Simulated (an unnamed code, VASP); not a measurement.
## Co in VASP and in the unnamed code

```
Co
1.0
     2.25508    0.00000    0.00000
     0.00000    2.25508    0.00000
     0.00000    0.00000    2.25508
Co
1
Direct
  0.00000 0.00000 0.00000
```

Alike in both runs: functional LDA; k mesh 14 × 14 × 14; occupations fermi-dirac, width 0.05 eV; collinear spin.

The unnamed code relaxed the structure, and its values are those at the end. VASP's run is a single point on that final structure, the one shown.

|  | VASP | unnamed code |
| --- | --- | --- |
| version | VASP 6.6.1 | unnamed code |
| potentials or method | VASP PAW LDA potentials, release 64 (Co) | plane waves (420 eV) with PAW, scalar-relativistic |
| plane-wave cutoff (eV) | 600 | 420 |
| valence electrons in the cell | 9 | 17 |

```csv
,VASP,unnamed code,unnamed code less VASP
pressure (GPa),-1.4,0.0,+1.42
net moment per atom (μB),1.49,1.53,+0.037
size of the moment on the site where the two differ most (μB),1.48,1.52,+0.037
```

The unnamed code warns that its potentials were made for another functional, while VASP's fit it. LDA's correlation is that of Perdew and Zunger in VASP and of Perdew and Wang (1992) in the unnamed code. Site moments also hang on the region over which each program counts them. VASP's potentials hold 9 valence electrons a cell and the unnamed code's 17, so a difference there can come from the potentials and not from the codes.

Time and hardware:

- unnamed code: 8.7 s of wall time on 2 threads of an Arm Neoverse V2.

Each run was timed once on a host shared with other jobs, which can slow it. The unnamed code's time covers its whole relaxation, of 7 steps. The unnamed code was a development build.
